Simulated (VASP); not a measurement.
# CoO (I4/mmm) in VASP: single point with PBE+U

Aim: the single point of CoO with PBE+U.

Everything below comes from runs of VASP 6.6.1. Logs are shortened: lines on timing, memory, paths and dates and some standing lists are left out, and cuts for length are marked.

### Step 1. The cell of the first run

Symmetry: I4/mmm, No. 139, tetragonal system. The conventional cell has a = 3.016 Å, b = 3.016 Å, c = 4.214 Å, α = 90.00°, β = 90.00°, γ = 90.00°. Within 2.8 Å of Co (site symmetry 4/mmm) lie 6 O at 2.11 to 2.13 Å. O (site symmetry 4/mmm) has 6 Co at 2.11 to 2.13 Å within 2.8 Å.

### Step 2. Single point, PBE+U, collinear spin, ferromagnetic start

Input file INCAR:

```
SYSTEM = CoO
PREC = Accurate ; ENCUT = 700
EDIFF = 1E-6 ; ISMEAR = -1
SIGMA = 0.1 ; LREAL = .False.
LASPH = .True. ; NELM = 200
ALGO = Normal ; ISIF = 2
LWAVE = .False. ; LCHARG = .False.
ISPIN = 2 ; MAGMOM = 3.2 0
LORBIT = 11 ; LMAXMIX = 4
LDAU = .True. ; LDAUTYPE = 2
LDAUL = 2 -1 ; LDAUU = 4.5 0
LDAUJ = 0 0 ; LDAUPRINT = 1
GGA = PE ; NBANDS = 22
GGA_COMPAT = .False.
```

Input file KPOINTS:

```
Automatic mesh
0
Gamma
  11 11 11
  0 0 0
```

Input file POSCAR:

```
CoO
1.0
   -1.5080000000      1.5080000000      2.1072475000
    1.5080000000     -1.5080000000      2.1072475000
    1.5080000000      1.5080000000     -2.1072475000
Co O
1 1
Direct
    0.0000000000      0.0000000000      0.0000000000
    0.5000000000      0.5000000000      0.0000000000
```

Potentials or basis: VASP PAW PBE potentials, release 64 (Co_sv, O).

Command:

```
$ cat potpaw_PBE.64/Co_sv/POTCAR potpaw_PBE.64/O/POTCAR > POTCAR
$ mpirun -np 1 vasp_std > vasp.out
```

OUTCAR:

```text
SYSTEM = CoO
   PREC = Accurate
   ENCUT = 700
   EDIFF = 1E-6
   ISMEAR = -1
   LREAL = .False.
   LASPH = .True.
   NELM = 200
   ISIF = 2
   ISPIN = 2
   LORBIT = 11
   GGA = PE

 ion  position               nearest neighbor table
   1  0.000  0.000  0.000-   2 2.11   2 2.11   2 2.13   2 2.13   2 2.13   2 2.13
   2  0.500  0.500  0.000-   1 2.11   1 2.11   1 2.13   1 2.13   1 2.13   1 2.13

  LATTYP: Found a body centered tetragonal cell.
 ALAT       =     3.0160000000
 C/A-ratio  =     1.3973789788

  Lattice vectors:

 A1 = (  -1.5080000000,   1.5080000000,   2.1072475000)
 A2 = (   1.5080000000,  -1.5080000000,   2.1072475000)
 A3 = (   1.5080000000,   1.5080000000,  -2.1072475000)

Analysis of symmetry for initial positions (statically):
=====================================================================
 Subroutine PRICEL returns:
 Original cell was already a primitive cell.

 Routine SETGRP: Setting up the symmetry group for a
 body centered tetragonal supercell.

 Subroutine GETGRP returns: Found 16 space group operations
 (whereof 16 operations were pure point group operations)
 out of a pool of 16 trial point group operations.

The static configuration has the point symmetry D_4h.

Analysis of symmetry for dynamics (positions and initial velocities):
=====================================================================
 Subroutine PRICEL returns:
 Original cell was already a primitive cell.

 Routine SETGRP: Setting up the symmetry group for a
 body centered tetragonal supercell.

 Subroutine GETGRP returns: Found 16 space group operations
 (whereof 16 operations were pure point group operations)
 out of a pool of 16 trial point group operations.

The dynamic configuration has the point symmetry D_4h.

Analysis of structural, dynamic, and magnetic symmetry:
=====================================================================
 Subroutine PRICEL returns:
 Original cell was already a primitive cell.

 Routine SETGRP: Setting up the symmetry group for a
 body centered tetragonal supercell.

 Subroutine GETGRP returns: Found 16 space group operations
 (whereof 16 operations were pure point group operations)
 out of a pool of 16 trial point group operations.

The overall configuration has the point symmetry D_4h.

 Subroutine INISYM returns: Found 16 space group operations
 (whereof 16 operations are pure point group operations),
 and found     1 'primitive' translations

----------------------------------------------------------------------------------------

                                     Primitive cell

  volume of cell :      19.1681

  direct lattice vectors                    reciprocal lattice vectors
    -1.508000000  1.508000000  2.107247500     0.000000000  0.331564987  0.237276352
     1.508000000 -1.508000000  2.107247500     0.331564987  0.000000000  0.237276352
     1.508000000  1.508000000 -2.107247500     0.331564987  0.331564987  0.000000000

  length of vectors
     2.998102738  2.998102738  2.998102738     0.407719766  0.407719766  0.468903701

  position of ions in fractional coordinates (direct lattice)
     0.000000000  0.000000000  0.000000000
     0.500000000  0.500000000  0.000000000

  ion indices of the primitive-cell ions
   primitive index   ion index
                 1           1
                 2           2

----------------------------------------------------------------------------------------

 KPOINTS: Automatic mesh

Automatic generation of k-mesh.
 Grid dimensions read from file:
 generate k-points for:   11   11   11

 Generating k-lattice:

  Cartesian coordinates                     Fractional coordinates (reciprocal lattice)
     0.000000000  0.030142272  0.021570577     0.090909091  0.000000000 -0.000000000
     0.030142272  0.000000000  0.021570577     0.000000000  0.090909091 -0.000000000
[... 59 lines left out ...]
   LREAL  =      F    real-space projection
   EDIFFG = 0.1E-04   stopping-criterion for IOM
   NSW    =      0    number of steps for IOM
   IBRION =     -1    ionic relax: 0-MD 1-quasi-New 2-CG
   NFREE  =      0    steps in history (QN), initial steepest desc. (CG)
   ISIF   =      2    stress and relaxation
   ISYM   =      2    0-nonsym 1-usesym 2-fastsym
   POTIM  = 0.5000    time-step for ionic-motion
   TEBEG  =    0.0;   TEEND  =   0.0 temperature during run
   PSTRESS=    0.0 pullay stress
   NELECT =      23.0000    total number of electrons
   NUPDOWN=      -1.0000    fix difference up-down
   EMIN   =  10.00;   EMAX   =-10.00  energy-range for DOS
   EFERMI =   0.00;   METHOD = LEGACY
   ISMEAR =    -1;   SIGMA  =   0.10  broadening in eV -4-tet -1-fermi 0-gaus
   EFERMI_NEDOS =   21; number of points for ismear=-14 and -15
   IALGO  =     38    algorithm
   IMIX   =      4    mixing-type and parameters
     AMIX     =   0.40;   BMIX     =  1.00
     AMIX_MAG =   1.60;   BMIX_MAG =  1.00
  volume/ion in A,a.u.               =       9.58        64.68
  Fermi-wavevector in a.u.,A,eV,Ry     =   1.739635  3.287433 41.175699  3.026329
  Thomas-Fermi vector in A             =   2.812438
   LORBIT       =     11    0 simple, 1 ext, 2 COOP (PROOUT), +10 PAW based schemes
 LDA+U is selected, type is set to LDAUTYPE =  2
   angular momentum for each species LDAUL =     2   -1
   U (eV)           for each species LDAUU =   4.5  0.0
   J (eV)           for each species LDAUJ =   0.0  0.0
   GGA     = PE    functional components
   LHFCALC =     F    Hartree Fock is set to
   AEXX    =    0.0000 exact exchange contribution
   IVDW    =     0    specifies the selected vdW correction
   LEPSILON=     F    determine dielectric tensor
   LRPA    =     F    only Hartree local field effects (RPA)
 spin polarized calculation
  energy-cutoff  :      700.00
  volume of cell :       19.17
 maximum number of plane-waves:       845
 NGX is ok and might be reduce to    28

atom =   1  type =  1  l = 2

 onsite density matrix

spin component  1

  0.9585 -0.0000 -0.0000 -0.0000 -0.0000
 -0.0000  0.9309 -0.0000 -0.0000  0.0000
 -0.0000 -0.0000  0.9609 -0.0000  0.0000
 -0.0000 -0.0000 -0.0000  0.9309 -0.0000
 -0.0000  0.0000  0.0000 -0.0000  0.9262

spin component  2

  0.0794  0.0000  0.0000  0.0000  0.0000
  0.0000  0.4521  0.0000  0.0000  0.0000
  0.0000  0.0000  0.0977  0.0000 -0.0000
  0.0000  0.0000  0.0000  0.4521 -0.0000
  0.0000  0.0000 -0.0000 -0.0000  0.9142

 occupancies and eigenvectors

  o =  0.0794  v =  0.0000  0.0000  0.0000  0.0000  0.0000  1.0000  0.0000  0.0000  0.0000  0.0000      0.0000  0.0000  0.0000  0.0000  0.0000  0.0000  0.0000  0.0000  0.0000  0.0000
  o =  0.0977  v =  0.0000  0.0000  0.0000  0.0000  0.0000  0.0000 -0.0000  1.0000  0.0000  0.0000      0.0000  0.0000  0.0000  0.0000  0.0000  0.0000  0.0000  0.0000  0.0000  0.0000
  o =  0.4521  v =  0.0000  0.0000  0.0000  0.0000  0.0000  0.0000  0.1545  0.0000 -0.9880 -0.0000      0.0000  0.0000  0.0000  0.0000  0.0000  0.0000  0.0000  0.0000  0.0000  0.0000
  o =  0.4521  v =  0.0000  0.0000  0.0000  0.0000  0.0000  0.0000 -0.9880 -0.0000 -0.1545 -0.0000      0.0000  0.0000  0.0000  0.0000  0.0000  0.0000  0.0000  0.0000  0.0000  0.0000
  o =  0.9142  v =  0.0000  0.0000  0.0000  0.0000  0.0000  0.0000  0.0000 -0.0000  0.0000  1.0000      0.0000  0.0000  0.0000  0.0000  0.0000  0.0000  0.0000  0.0000  0.0000  0.0000
  o =  0.9262  v =  0.0000  0.0000  0.0000 -0.0000 -1.0000  0.0000  0.0000  0.0000  0.0000  0.0000      0.0000  0.0000  0.0000  0.0000  0.0000  0.0000  0.0000  0.0000  0.0000  0.0000
  o =  0.9309  v =  0.0000 -0.5389  0.0000 -0.8424 -0.0000  0.0000  0.0000  0.0000  0.0000  0.0000      0.0000  0.0000  0.0000  0.0000  0.0000  0.0000  0.0000  0.0000  0.0000  0.0000
  o =  0.9309  v =  0.0000 -0.8424  0.0000  0.5389 -0.0000  0.0000  0.0000  0.0000  0.0000  0.0000      0.0000  0.0000  0.0000  0.0000  0.0000  0.0000  0.0000  0.0000  0.0000  0.0000
  o =  0.9585  v =  1.0000  0.0000  0.0000  0.0000  0.0000  0.0000  0.0000  0.0000  0.0000  0.0000      0.0000  0.0000  0.0000  0.0000  0.0000  0.0000  0.0000  0.0000  0.0000  0.0000
  o =  0.9609  v =  0.0000  0.0000  1.0000 -0.0000  0.0000  0.0000  0.0000  0.0000  0.0000  0.0000      0.0000  0.0000  0.0000  0.0000  0.0000  0.0000  0.0000  0.0000  0.0000  0.0000

 number of electron      23.0000007 magnetization       2.9999750

 Free energy of the ion-electron system (eV)
  ---------------------------------------------------
  ext. energy  EPLUGINS =         0.00000000
  ---------------------------------------------------
  free energy    TOTEN  =       -10.66124889 eV

  energy without entropy =      -10.60113475  energy(sigma->0) =      -10.63119182

 E-fermi :   9.0994     XC(G=0): -12.7067

 val. band max:        9.0973042593   @ k =  -0.1818   0.2727   0.1818
 cond. band min:       9.1073872671   @ k =  -0.2727   0.1818  -0.0000
 fundamental gap:      0.0100830078
 Fermi energy:         9.0994423384

 spin component 1

 k-point     1 :       0.0000    0.0000    0.0000
  band No.  band energies     occupation
      1     -88.1194      1.00000
      2     -51.9743      1.00000
      3     -51.0531      1.00000
      4     -51.0531      1.00000
      5     -10.9884      1.00000
      6       3.3727      1.00000
[... 1193 lines left out ...]
     21      35.6539      0.00000
     22      36.0018      0.00000

 [... further k-points ...]
[... 5 lines left out ...]
  --------------------------------------------------------------------------------------
  -------------------------------------------------------------------------------------
  Total        0.6080650      0.6080650     -0.2942841      0.0000000     -0.0000000      0.0000000
  in kB       50.8255810     50.8255810    -24.5979665      0.0000000     -0.0000000      0.0000000
  external PRESSURE =      25.6843985 kB  Pullay stress =       0.0000000 kB

 VOLUME and BASIS-vectors are now :
 -----------------------------------------------------------------------------
  energy-cutoff  :      700.00
  volume of cell :       19.17
      direct lattice vectors                 reciprocal lattice vectors
    -1.508000000  1.508000000  2.107247500     0.000000000  0.331564987  0.237276352
     1.508000000 -1.508000000  2.107247500     0.331564987  0.000000000  0.237276352
     1.508000000  1.508000000 -2.107247500     0.331564987  0.331564987  0.000000000

 POSITION                                       TOTAL-FORCE (eV/Angst)
 -----------------------------------------------------------------------------------
      0.00000      0.00000      0.00000        -0.000000      0.000000     -0.000000
      0.00000      0.00000      2.10725         0.000000     -0.000000      0.000000
 -----------------------------------------------------------------------------------
    total drift:                                0.000000     -0.000000     -0.000000

  FREE ENERGIE OF THE ION-ELECTRON SYSTEM (eV)
  ---------------------------------------------------
  free  energy   TOTEN  =       -10.6612488902 eV

  energy  without entropy=      -10.6011347522  energy(sigma->0) =      -10.63119182

 total charge

# of ion       s       p       d       tot
------------------------------------------
    1        2.148   6.068   6.677  14.892
    2        1.546   3.474   0.000   5.020
--------------------------------------------------
tot          3.694   9.542   6.677  19.913

 magnetization (x)

# of ion       s       p       d       tot
------------------------------------------
    1        0.013   0.011   2.707   2.731
    2        0.024   0.196   0.000   0.221
--------------------------------------------------
tot          0.038   0.207   2.707   2.952
```

It took 92 s on 1 thread of AMD EPYC 9R45 (Zen 5), shared host; peak memory 0.23 GiB.

What came out:

```yaml
Free_energy: -10.6612 eV
Pressure: 2.6 GPa
Band_gap_on_the_k_mesh: zero (filled and empty bands overlap)
Net_moment: 3.00 μB per cell
Site_moments: Co +2.73; O +0.22 μB
Valence_electrons_inside_the_program's_atomic_spheres: Co 14.89; O 5.02
```

Eigenvalues of the final occupation matrices:
```
    site  spin  trace               eigenvalues
site 1 d     1   4.71  0.93 0.93 0.93 0.96 0.96
site 1 d     2   2.00  0.08 0.10 0.45 0.45 0.91
```

Caveat: the stress differs along the axes, from -2 to 5 GPa; a cell with one magnetic atom can't hold antiferromagnetic order, which such compounds often take. The state reached can hang on the start; a lower one may exist.
